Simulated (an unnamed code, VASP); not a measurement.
**Ag: VASP beside the unnamed code**

```
Ag
1.0
     0.00000    2.10669    2.10669
     2.10669    0.00000    2.10669
     2.10669    2.10669    0.00000
Ag
1
Direct
  0.00000 0.00000 0.00000
```

Alike in both runs: functional RPBE; k mesh 16 × 16 × 16; occupations fermi-dirac, width 0.15 eV; no spin polarisation.

The unnamed code relaxed the structure, and its values are those at the end. VASP's run is a single point on that final structure, the one shown.

|  | VASP | unnamed code |
| --- | --- | --- |
| version | VASP 6.6.1 | unnamed code |
| potentials or method | VASP PAW PBE potentials, release 64 (Ag) | scalar-relativistic, plane waves, PAW |
| plane-wave cutoff (eV) | 500 | 420 |
| valence electrons in the cell | 11 | 19 |

```tsv
	VASP	unnamed code	unnamed code less VASP
gap on the k mesh at the Fermi level (eV)	none	none	-
pressure (GPa)	0.0	0.0	+0.03
```

VASP's potentials were made for PBE, not for RPBE. A gap of «none» marks a metal or a gap that the smearing closes. VASP's potentials hold 11 valence electrons a cell and the unnamed code's 19, so a difference there can come from the potentials and not from the codes.

How long it took:

- unnamed code: 1.8 s of wall time on 4 threads of an Intel Xeon Platinum 8559C (Emerald Rapids), started by `dft run input.yaml --threads 4 --pin off --max-ram 10240MiB --backend cpu --events-out ev --progress --plain --runs-dir out`.

Each run was timed once on a host shared with other jobs, which can slow it. The unnamed code's time covers its whole relaxation, of 3 steps. The unnamed code was a development build.
